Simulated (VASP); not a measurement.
Set up this calculation in VASP 6.6.1, as the native input.

| Quantity | Value |
| --- | --- |
| Task | single point |
| Functional | PBE |
| Potentials or basis | VASP PAW PBE potentials, release 64 (Sm_3, Ta_pv, I), 4f in core |
| Cutoff | 500 eV |
| k mesh | 4 × 4 × 4 |
| Occupations | gaussian, width 0.1 eV |
| Spin | no spin polarisation |
| Dipole correction | no |
| Mended | yes |
| Further INCAR settings | ALGO = Normal; EDIFF = 1e-06; NBANDS = 40 |

The structure of Sm4TaI lies in POSCAR:

```
Sm4TaI
1.0
    5.1816802906      0.0000000000      0.0000000000
    0.0000000000      5.1816802906      0.0000000000
    0.0000000000      0.0000000000      7.4506256680
Sm Ta I
4 1 1
Direct
    0.5000000000      0.0000000000      0.7234285589
    0.0000000000      0.5000000000      0.2765714411
    0.5000000000      0.0000000000      0.2765714411
    0.0000000000      0.5000000000      0.7234285589
    0.5000000000      0.5000000000      0.5000000000
    0.0000000000      0.0000000000      0.0000000000
```

The cell was built from a structure type or drawn by symmetry, and may not be a known phase.

These files were run (other wordings do the same):

INCAR

```
ALGO     = Normal         # electronic algorithm
EDIFF    = 1E-6           # SCF threshold, eV
ENCUT    = 500            # plane-wave cutoff, eV
GGA      = PE             # functional
GGA_COMPAT= False        
ISIF     = 2              # what is computed and relaxed
ISMEAR   = 0              # smearing method
LASPH    = True           # aspherical terms in the spheres
LCHARG   = False          # write CHGCAR
LMAXMIX  = 6              # l up to which the mixer works
LREAL    = False          # projectors in reciprocal space
LWAVE    = False          # write WAVECAR
NBANDS   = 40             # bands
NELM     = 200            # most SCF steps
PREC     = Accurate       # precision mode
SIGMA    = 0.1            # smearing width, eV
```

KPOINTS

```
k-points
0
Gamma
  4 4 4
```

Potentials or basis: VASP PAW PBE potentials, release 64 (Sm_3, Ta_pv, I), 4f in core.

Run with:

```sh
$ cat potpaw_PBE.64/Sm_3/POTCAR potpaw_PBE.64/Ta_pv/POTCAR potpaw_PBE.64/I/POTCAR > POTCAR
$ mpirun -np 1 vasp_std > vasp.out
```

It gave:

The pressure is 0.3 GPa. The band gap on the k mesh is zero (bands 31 and 32 overlap by 0.49 eV).

Caveat: spin-orbit coupling is left out, which moves the levels of the heavy elements; the 4f electrons are frozen in the core, so they carry no moment and show no levels; the run has no spin polarisation.

Wall time 68 s on 1 thread of AMD EPYC 9R45 96-Core Processor (Zen 5) (shared host), peak memory 0.33 GiB.
